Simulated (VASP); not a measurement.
ScGeH, 6 atoms in the cell. Symmetry: P6_3/mmc, No. 194, hexagonal system. The conventional cell has a = 3.756 Å, b = 3.756 Å, c = 7.092 Å, α = 90.00°, β = 90.00°, γ = 120.00°. Within 3.8 Å of Sc (site symmetry -3m) lie 6 Ge at 2.80 Å and 6 H at 2.80 Å and 8 Sc at 3.55 to 3.76 Å. Ge (site symmetry -6m2) has 3 H at 2.17 Å and 6 Sc at 2.80 Å within 2.9 Å. Within 2.9 Å of H (site symmetry -6m2) lie 3 Ge at 2.17 Å and 6 Sc at 2.80 Å. The cell was generated, and may not be a known phase.

```yaml
Program: VASP 6.6.1
Task: single point
Functional: PBE
Potentials_or_basis: VASP PAW PBE potentials, release 64 (Sc_sv, Ge_d, H)
Cutoff: 520 eV
k_mesh: 12 × 12 × 6
Occupations: gaussian, width 0.1 eV
Spin: no spin polarisation
Dipole_correction: no
Further_INCAR_settings: ALGO = Normal; EDIFF = 1e-07; NBANDS = 35
```

Potentials or basis: VASP PAW PBE potentials, release 64 (Sc_sv, Ge_d, H).

Command:

```console
$ cat potpaw_PBE.64/Sc_sv/POTCAR potpaw_PBE.64/Ge_d/POTCAR potpaw_PBE.64/H/POTCAR > POTCAR
$ mpirun -np 1 vasp_std > vasp.out
```

Hardware: 1 thread of Intel(R) Xeon(R) 6975P-C (Granite Rapids), on a shared host.

How long does it take, and how much memory?

Run time: 110 s on 1 thread of Intel(R) Xeon(R) 6975P-C (Granite Rapids), on a shared host, peak memory 0.33 GiB. Counts: scf iterations 15, k points 76.
